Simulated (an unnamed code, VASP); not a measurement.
One calculation of Ge5W, two programs

```xyz
6
Lattice="6.2073 0.0000 0.0000 0.0000 6.2073 0.0000 0.0000 0.0000 3.4522" Properties=species:S:1:pos:R:3 pbc="T T T"
Ge    0.0000    0.0000    0.0000
Ge    1.9354    0.0000    1.7261
Ge    4.2720    0.0000    1.7261
Ge    0.0000    1.9354    1.7261
Ge    0.0000    4.2720    1.7261
W     3.1037    3.1037    1.7261
```

Alike in both runs: task relaxation of cell and atoms; functional PBE; k mesh 4 × 4 × 6; occupations gaussian, width 0.1 eV; no spin polarisation.

```csv
,VASP,unnamed code
version,VASP 6.6.1,unnamed code
potentials or method,"VASP PAW PBE potentials, release 64 (Ge_d, W_sv)","scalar-relativistic, plane waves, PAW"
plane-wave cutoff (eV),600,420
valence electrons in the cell,84,84
```

The unnamed code gave:

- gap on the k mesh at the Fermi level, each at its own relaxed structure (eV): none
- relaxed volume (Å³/atom): 21.79
- relaxed length of the cell vector where the two differ most in proportion (Å): 6.298

What did VASP give for the same quantities?

gap on the k mesh at the Fermi level, each at its own relaxed structure (eV): none; relaxed volume (Å³/atom): 21.75; relaxed length of the cell vector where the two differ most in proportion (Å): 6.293.

A gap of «none» marks a metal or a gap that the smearing closes.

Spin-orbit coupling is off throughout.

Time and hardware:

- unnamed code: 51 s of wall time on 1 thread of an Intel Xeon at 2.7 GHz, started by `dft run input.yaml --threads 1 --pin off --max-ram 2560MiB --backend cpu --events-out ev --progress --plain --runs-dir out`.

Each time is that of a single run on a shared host, so it is rough. The unnamed code's time covers its whole relaxation, of 5 steps. The unnamed code was a development build.
